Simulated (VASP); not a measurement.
# Mn (Fm-3m) in VASP: further runs

Mn is run at these levels: RPBE; tasks: single point.

All numbers are computed with VASP 6.6.1; they aren't measurements. Logs are shortened: lines on timing, memory, paths and dates and some standing lists are left out, and cuts for length are marked.

## (1) The cell of the first run

The structure is cubic, space group Fm-3m (No. 225). Conventional cell: a = 3.619 Å, b = 3.619 Å, c = 3.619 Å, α = 90.00°, β = 90.00°, γ = 90.00°. Mn (site symmetry m-3m) has 12 Mn at 2.56 Å within 3.4 Å.

## (2) Single point, RPBE (volume scaled by 1.08)

Contents of INCAR:

```
ALGO     = Normal         # electronic algorithm
EDIFF    = 1E-6           # SCF threshold, eV
ENCUT    = 520            # plane-wave cutoff, eV
GGA      = RP             # functional
ISIF     = 2              # what is computed and relaxed
ISMEAR   = -1             # smearing method
LASPH    = True           # aspherical terms in the spheres
LCHARG   = False          # write CHGCAR
LREAL    = False          # projectors in reciprocal space
LWAVE    = False          # write WAVECAR
NBANDS   = 12             # bands
NELM     = 80             # most SCF steps
PREC     = Accurate       # precision mode
SIGMA    = 0.1            # smearing width, eV
```

Contents of KPOINTS:

```
k-points
0
Gamma
  17 17 17
```

Contents of POSCAR:

```
Mn
1.0
    0.0000000000      1.8096750782      1.8096750782
    1.8096750782      0.0000000000      1.8096750782
    1.8096750782      1.8096750782      0.0000000000
Mn
1
Direct
    0.0000000000      0.0000000000      0.0000000000
```

Potentials or basis: VASP PAW PBE potentials, release 64 (Mn_pv).

Launch:

```bash
$ cat potpaw_PBE.64/Mn_pv/POTCAR > POTCAR
$ mpirun -np 1 vasp_std > vasp.out
```

OUTCAR:

```text
EDIFF = 1E-6
   ENCUT = 520
   GGA = RP
   ISIF = 2
   ISMEAR = -1
   LASPH = True
   LREAL = False
   NELM = 80
   PREC = Accurate

 ion  position               nearest neighbor table
   1  0.000  0.000  0.000-

  LATTYP: Found a face centered cubic cell.
 ALAT       =     3.6193501564

  Lattice vectors:

 A1 = (   0.0000000000,   1.8096750782,   1.8096750782)
 A2 = (   1.8096750782,   0.0000000000,   1.8096750782)
 A3 = (   1.8096750782,   1.8096750782,   0.0000000000)

Analysis of symmetry for initial positions (statically):
=====================================================================
 Subroutine PRICEL returns:
 Original cell was already a primitive cell.

 Routine SETGRP: Setting up the symmetry group for a
 face centered cubic supercell.

 Subroutine GETGRP returns: Found 48 space group operations
[... 9 lines left out ...]

 Routine SETGRP: Setting up the symmetry group for a
 face centered cubic supercell.

 Subroutine GETGRP returns: Found 48 space group operations
[... 11 lines left out ...]
                                     Primitive cell

  volume of cell :      11.8531

  direct lattice vectors                    reciprocal lattice vectors
     0.000000000  1.809675078  1.809675078    -0.276292693  0.276292693  0.276292693
     1.809675078  0.000000000  1.809675078     0.276292693 -0.276292693  0.276292693
     1.809675078  1.809675078  0.000000000     0.276292693  0.276292693 -0.276292693

  length of vectors
     2.559267039  2.559267039  2.559267039     0.478552981  0.478552981  0.478552981

  position of ions in fractional coordinates (direct lattice)
     0.000000000  0.000000000  0.000000000

  ion indices of the primitive-cell ions
   primitive index   ion index
                 1           1

----------------------------------------------------------------------------------------

 KPOINTS: k-points

Automatic generation of k-mesh.
 Grid dimensions read from file:
 generate k-points for:   17   17   17

 Generating k-lattice:

  Cartesian coordinates                     Fractional coordinates (reciprocal lattice)
    -0.016252511  0.016252511  0.016252511     0.058823529  0.000000000  0.000000000
     0.016252511 -0.016252511  0.016252511     0.000000000  0.058823529  0.000000000
     0.016252511  0.016252511 -0.016252511     0.000000000  0.000000000  0.058823529

  Length of vectors
     0.028150175  0.028150175  0.028150175

  Shift w.r.t. Gamma in fractional coordinates (k-lattice)
     0.000000000  0.000000000  0.000000000

 Subroutine IBZKPT returns following result:
 ===========================================

 Found    165 irreducible k-points:

 Following reciprocal coordinates:
            Coordinates               Weight
  0.000000  0.000000  0.000000      1.000000
  0.058824  0.000000  0.000000      8.000000
  0.117647  0.000000  0.000000      8.000000
  0.176471  0.000000  0.000000      8.000000
  0.235294  0.000000  0.000000      8.000000
  0.294118  0.000000  0.000000      8.000000
[... 16 lines left out ...]
 -0.176471  0.058824  0.000000     24.000000
 -0.117647  0.058824  0.000000     24.000000
 [... further k-points ...]
   k-points           NKPTS =    165   k-points in BZ     NKDIM =    165   number of bands    NBANDS=     12
   number of dos      NEDOS =    301   number of ions     NIONS =      1
   total plane-waves  NPLWV =   8000
   dimension x,y,z NGX =    20 NGY =   20 NGZ =   20
   dimension x,y,z NGXF=    40 NGYF=   40 NGZF=   40
   ions per type =               1
   NGX,Y,Z   is equivalent  to a cutoff of  12.99, 12.99, 12.99 a.u.
   NGXF,Y,Z  is equivalent  to a cutoff of  25.98, 25.98, 25.98 a.u.
 SYSTEM =  unknown system
   PREC   = accura    normal or accurate (medium, high low for compatibility)
   ISTART =      0    job   : 0-new  1-cont  2-samecut
   ICHARG =      2    charge: 1-file 2-atom 10-const
   ISPIN  =      1    spin polarized calculation?
   LNONCOLLINEAR =      F non collinear calculations
   LSORBIT =      F    spin-orbit coupling
   LASPH  =      T    aspherical Exc in radial PAW
   ENCUT  =  520.0 eV  38.22 Ry    6.18 a.u.   4.76  4.76  4.76*2*pi/ulx,y,z
   NELM   =     80;   NELMIN=  2; NELMDL= -5     # of ELM steps
   EDIFF  = 0.1E-05   stopping-criterion for ELM
   LREAL  =      F    real-space projection
   EDIFFG = 0.1E-04   stopping-criterion for IOM
   NSW    =      0    number of steps for IOM
   IBRION =     -1    ionic relax: 0-MD 1-quasi-New 2-CG
   NFREE  =      0    steps in history (QN), initial steepest desc. (CG)
   ISIF   =      2    stress and relaxation
   ISYM   =      2    0-nonsym 1-usesym 2-fastsym
   POTIM  = 0.5000    time-step for ionic-motion
   TEBEG  =    0.0;   TEEND  =   0.0 temperature during run
   PSTRESS=    0.0 pullay stress
   NELECT =      13.0000    total number of electrons
   NUPDOWN=      -1.0000    fix difference up-down
   EMIN   =  10.00;   EMAX   =-10.00  energy-range for DOS
   EFERMI =   0.00;   METHOD = LEGACY
   ISMEAR =    -1;   SIGMA  =   0.10  broadening in eV -4-tet -1-fermi 0-gaus
   EFERMI_NEDOS =   21; number of points for ismear=-14 and -15
   IALGO  =     38    algorithm
   IMIX   =      4    mixing-type and parameters
     AMIX     =   0.40;   BMIX     =  1.00
     AMIX_MAG =   1.60;   BMIX_MAG =  1.00
  volume/ion in A,a.u.               =      11.85        79.99
  Fermi-wavevector in a.u.,A,eV,Ry     =   1.688283  3.190393 38.780696  2.850301
  Thomas-Fermi vector in A             =   2.770617
   LORBIT       =      0    0 simple, 1 ext, 2 COOP (PROOUT), +10 PAW based schemes
   GGA     = RP    functional components
   LHFCALC =     F    Hartree Fock is set to
   AEXX    =    0.0000 exact exchange contribution
   IVDW    =     0    specifies the selected vdW correction
   LEPSILON=     F    determine dielectric tensor
   LRPA    =     F    only Hartree local field effects (RPA)
 non-spin polarized calculation
  energy-cutoff  :      520.00
  volume of cell :       11.85
 maximum number of plane-waves:       331
   NGX =  9   NGY =  9   NGZ =  9

 number of electron      13.0000014 magnetization

 Free energy of the ion-electron system (eV)
  ---------------------------------------------------
  ext. energy  EPLUGINS =         0.00000000
  ---------------------------------------------------
  free energy    TOTEN  =        -8.34333209 eV

  energy without entropy =       -8.28681942  energy(sigma->0) =       -8.31507575

 E-fermi :   9.2811     XC(G=0): -13.3158

 val. band max:        9.2798158166   @ k =  -0.2941   0.2941   0.0000
 cond. band min:       9.2915136940   @ k =  -0.2941   0.2941   0.1176
 fundamental gap:      0.0116978773
 Fermi energy:         9.2810943489

 k-point     1 :       0.0000    0.0000    0.0000
  band No.  band energies     occupation
      1     -38.4999      2.00000
      2     -38.4999      2.00000
      3     -38.4998      2.00000
      4       1.4175      2.00000
      5       8.2927      1.99990
      6       8.2927      1.99990
      7       8.2927      1.99990
      8       9.7603      0.01645
      9       9.7603      0.01645
     10      29.9710      0.00000
     11      35.1762      0.00000
     12      35.1762      0.00000

 k-point     2 :       0.0588    0.0000    0.0000
  band No.  band energies     occupation
      1     -38.5187      2.00000
      2     -38.5023      2.00000
      3     -38.5023      2.00000
      4       1.5526      2.00000
      5       8.2387      1.99994
      6       8.3328      1.99985
      7       8.3328      1.99985
      8       9.7399      0.02014
      9       9.7399      0.02014
     10      29.9214      0.00000
     11      33.8035      0.00000
     12      35.1382      0.00000

 k-point     3 :       0.1176    0.0000    0.0000
  band No.  band energies     occupation
      1     -38.5724      2.00000
      2     -38.5094      2.00000
      3     -38.5094      2.00000
      4       1.9483      2.00000
      5       8.0941      1.99999
      6       8.4349      1.99958
      7       8.4349      1.99958
      8       9.6984      0.03036
      9       9.6984      0.03036
     10      29.3703      0.00000
     11      31.9126      0.00000
     12      35.0391      0.00000

 k-point     4 :       0.1765    0.0000    0.0000
  band No.  band energies     occupation
      1     -38.6533      2.00000
      2     -38.5201      2.00000
      3     -38.5201      2.00000
      4       2.5725      2.00000
      5       7.9097      2.00000
      6       8.5380      1.99882
      7       8.5380      1.99882
      8       9.6982      0.03040
      9       9.6982      0.03040
     10      27.5165      0.00000
     11      31.1079      0.00000
     12      34.9045      0.00000

 k-point     5 :       0.2353    0.0000    0.0000
  band No.  band energies     occupation
      1     -38.7500      2.00000
      2     -38.5330      2.00000
      3     -38.5330      2.00000
      4       3.3570      2.00000
      5       7.7702      2.00000
      6       8.5585      1.99855
      7       8.5585      1.99855
      8       9.8206      0.00903
      9       9.8206      0.00903
     10      25.1171      0.00000
     11      30.6438      0.00000
     12      34.7436      0.00000

 k-point     6 :       0.2941    0.0000    0.0000
  band No.  band energies     occupation
      1     -38.8492      2.00000
      2     -38.5463      2.00000
      3     -38.5463      2.00000
      4       4.1666      2.00000
      5       7.8090      2.00000
      6       8.4822      1.99932
      7       8.4822      1.99932
      8      10.0678      0.00077
      9      10.0678      0.00077
     10      22.7188      0.00000
     11      30.0873      0.00000
     12      34.5441      0.00000

 k-point     7 :       0.3529    0.0000    0.0000
  band No.  band energies     occupation
      1     -38.9376      2.00000
      2     -38.5583      2.00000
      3     -38.5583      2.00000
      4       4.7887      2.00000
      5       8.1956      1.99996
      6       8.3678      1.99978
      7       8.3678      1.99978
      8      10.3577      0.00004
      9      10.3577      0.00004
     10      20.4947      0.00000
     11      29.5232      0.00000
     12      34.2919      0.00000

 k-point     8 :       0.4118    0.0000    0.0000
  band No.  band energies     occupation
      1     -39.0037      2.00000
      2     -38.5673      2.00000
      3     -38.5673      2.00000
      4       5.1019      2.00000
      5       8.2674      1.99992
      6       8.2674      1.99992
      7       8.9193      1.94775
      8      10.6047      0.00000
      9      10.6047      0.00000
     10      18.6268      0.00000
     11      29.0815      0.00000
     12      34.0201      0.00000
[... 166 lines left out ...]
 k-point    20 :      -0.3529    0.0588    0.0000
  band No.  band energies     occupation
      1     -38.9585      2.00000
      2     -38.5804      2.00000
      3     -38.5586      2.00000
      4       5.0226      2.00000
      5       8.2124      1.99995
      6       8.3123      1.99988
      7       8.3819      1.99975
      8      10.2974      0.00008
      9      10.8037      0.00000
     10      19.8736      0.00000
     11      28.9985      0.00000
     12      32.6264      0.00000

 k-point    21 :      -0.2941    0.0588    0.0000
  band No.  band energies     occupation
      1     -38.8788      2.00000
      2     -38.5704      2.00000
      3     -38.5456      2.00000
      4       4.5057      2.00000
      5       7.7966      2.00000
      6       8.4006      1.99970
      7       8.4999      1.99919
      8       9.9704      0.00203
      9      10.4688      0.00001
     10      22.0194      0.00000
     11      29.4049      0.00000
     12      33.0138      0.00000

 k-point    22 :      -0.2353    0.0588    0.0000
  band No.  band energies     occupation
      1     -38.7847      2.00000
      2     -38.5570      2.00000
      3     -38.5318      2.00000
      4       3.7370      2.00000
      5       7.6854      2.00000
      6       8.5166      1.99904
      7       8.6064      1.99765
      8       9.6753      0.03809
      9      10.1563      0.00032
     10      24.3838      0.00000
     11      29.8539      0.00000
     12      33.5329      0.00000

 k-point    23 :      -0.1765    0.0588    0.0000
  band No.  band energies     occupation
      1     -38.6890      2.00000
      2     -38.5420      2.00000
      3     -38.5190      2.00000
      4       2.9297      2.00000
      5       7.7913      2.00000
      6       8.5644      1.99846
      7       8.6186      1.99735
      8       9.5216      0.16552
      9       9.9253      0.00318
     10      26.8155      0.00000
     11      30.2945      0.00000
     12      33.9309      0.00000

 k-point    24 :      -0.1176    0.0588    0.0000
  band No.  band energies     occupation
      1     -38.6049      2.00000
      2     -38.5271      2.00000
      3     -38.5091      2.00000
      4       2.2473      2.00000
      5       7.9737      2.00000
      6       8.5121      1.99909
      7       8.5143      1.99906
      8       9.5469      0.13098
      9       9.8119      0.00985
     10      28.9395      0.00000
     11      30.9439      0.00000
     12      34.0667      0.00000

 [... further k-points ...]
[... 5 lines left out ...]
  --------------------------------------------------------------------------------------
  -------------------------------------------------------------------------------------
  Total       -1.2426342     -1.2426342     -1.2426342      0.0000000      0.0000000      0.0000000
  in kB     -167.9662705   -167.9662705   -167.9662705      0.0000000      0.0000000      0.0000000
  external PRESSURE =    -167.9662705 kB  Pullay stress =       0.0000000 kB

 VOLUME and BASIS-vectors are now :
 -----------------------------------------------------------------------------
  energy-cutoff  :      520.00
  volume of cell :       11.85
      direct lattice vectors                 reciprocal lattice vectors
     0.000000000  1.809675078  1.809675078    -0.276292693  0.276292693  0.276292693
     1.809675078  0.000000000  1.809675078     0.276292693 -0.276292693  0.276292693
     1.809675078  1.809675078  0.000000000     0.276292693  0.276292693 -0.276292693

 POSITION                                       TOTAL-FORCE (eV/Angst)
 -----------------------------------------------------------------------------------
      0.00000      0.00000      0.00000         0.000000     -0.000000     -0.000000
 -----------------------------------------------------------------------------------
    total drift:                               -0.000000     -0.000000     -0.000000

  FREE ENERGIE OF THE ION-ELECTRON SYSTEM (eV)
  ---------------------------------------------------
  free  energy   TOTEN  =        -8.3433320880 eV

  energy  without entropy=       -8.2868194180  energy(sigma->0) =       -8.31507575
```

Run time: 16 s. Hardware: 1 thread of AMD EPYC 7R13 (Zen 3), shared host; peak memory 0.11 GiB.

What came out:

```yaml
Free_energy: -8.3433 eV
Pressure: -16.8 GPa
```

Caveat: the PAW data sets were made with another functional, which shifts forces and pressure a little; the run has no spin polarisation.

## (3) Single point, RPBE (volume scaled by 1.12)

Contents of INCAR:

```
SYSTEM = Mn
ALGO = Normal
EDIFF = 1E-7
ENCUT = 520
GGA = RP
ISIF = 2
ISMEAR = -1
LASPH = .True.
LCHARG = .True.
LELF = .True.
LREAL = .False.
LVHAR = .True.
LWAVE = .False.
NBANDS = 12
NELM = 100
PREC = Accurate
SIGMA = 0.1
```

Contents of KPOINTS:

```
k-points
0
Gamma
  17 17 17
  0 0 0
```

Contents of POSCAR:

```
Mn
1.0
    0.0000000000      1.8317464617      1.8317464617
    1.8317464617      0.0000000000      1.8317464617
    1.8317464617      1.8317464617      0.0000000000
Mn
1
Direct
    0.0000000000      0.0000000000      0.0000000000
```

Potentials or basis: VASP PAW PBE potentials, release 64 (Mn_pv).

Launch:

```bash
$ cat potpaw_PBE.64/Mn_pv/POTCAR > POTCAR
$ mpirun -np 1 vasp_std > vasp.out
```

Run time: 20 s. Hardware: 1 thread of AMD EPYC 7R13 (Zen 3), shared host; peak memory 0.11 GiB.

Results (log left out):

| Property | Result |
| --- | --- |
| Free energy | -8.2891 eV |
| Pressure | -22.8 GPa |

Levels at points of the mesh, in eV from the Fermi level:
```
           k point  band 4  band 5  band 6  band 7  band 8  band 9  band 10  band 11
(0.00, 0.00, 0.00)   -7.70   -0.94   -0.94   -0.94    0.45    0.45    20.43    25.41
```

Caveat: the PAW data sets were made with another functional, which shifts forces and pressure a little; the run has no spin polarisation.
